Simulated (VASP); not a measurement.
## TaN: relaxation of cell and atoms with PBE

TaN:

```xyz
6
Lattice="5.2757 0.0000 0.0000 -2.6379 4.5689 0.0000 0.0000 0.0000 2.9159" Properties=species:S:1:pos:R:3 pbc="T T T"
Ta    0.0000    0.0000    0.0000
Ta    0.0000    3.0459    1.4580
Ta    2.6379    1.5230    1.4580
N     2.6379    0.0000    0.0000
N     1.3189    2.2844    0.0000
N    -1.3189    2.2844    0.0000
```

```yaml
Program: VASP 6.6.1
Task: relaxation of cell and atoms
Functional: PBE
Potentials_or_basis: VASP PAW PBE potentials, release 64 (Ta_pv, N)
Cutoff: 600 eV
k_mesh: 6 × 6 × 6
Occupations: gaussian, width 0.1 eV
Spin: no spin polarisation
Dipole_correction: no
Further_INCAR_settings: ALGO = Normal; EDIFF = 1e-07; IBRION = 2; EDIFFG = -0.04; NSW = 90; ISIF = 3
```

- Relaxed volume: 11.73 Å³/atom
- Relaxed cell: a = 5.278 Å, b = 5.278 Å, c = 2.918 Å, α = 90.00°, β = 90.00°, γ = 120.00°
- Space group after relaxing (to 0.1 Å): P6/mmm (No. 191)
- Energy gained by relaxing: 0.0 meV/atom
- Ionic steps: 3
- Pressure after relaxing: 0.0 GPa
- Band gap on the k mesh: zero (bands 24 and 25 overlap by 2.02 eV)

The path:
```
step  energy change (eV)  largest force (eV/Å)  pressure (GPa)  volume (Å³)
   1              0.0000                0.0000            0.56        70.29
   2              0.0011                0.0000           -1.31        70.70
   3             -0.0002                0.0000            0.02        70.41
```

Final structure:
```
CELL_PARAMETERS angstrom
5.27804 0.00000 0.00000
-2.63902 4.57092 0.00000
0.00000 0.00000 2.91840
ATOMIC_POSITIONS crystal
Ta 0.00000 0.00000 0.00000
Ta 0.33333 0.66667 0.50000
Ta 0.66667 0.33333 0.50000
N 0.50000 0.00000 0.00000
N 0.50000 0.50000 0.00000
N 0.00000 0.50000 0.00000
```

Levels at points of the mesh, in eV from the Fermi level:
| k point | band 21 | band 22 | band 23 | band 24 | band 25 | band 26 | band 27 | band 28 |
| --- | --- | --- | --- | --- | --- | --- | --- | --- |
| (0.00, 0.00, 0.00) | -3.06 | -2.48 | -2.10 | -1.22 | -1.22 | 0.91 | 0.91 | 1.00 |
| (0.50, 0.00, 0.00) | -3.33 | -2.97 | -1.69 | -0.75 | 1.23 | 1.79 | 1.80 | 2.24 |
| (0.00, 0.00, 0.50) | -3.10 | -3.10 | -1.91 | 0.81 | 0.81 | 1.55 | 1.58 | 2.32 |
| (0.50, 0.00, 0.50) | -3.31 | -2.99 | -2.05 | -1.23 | 1.00 | 1.26 | 2.98 | 3.17 |

Wall time 5.9 min on 1 thread of Intel Xeon 8259CL (shared host), peak memory 0.21 GiB.

Caveat: spin-orbit coupling is left out, which moves the levels of the heavy elements.
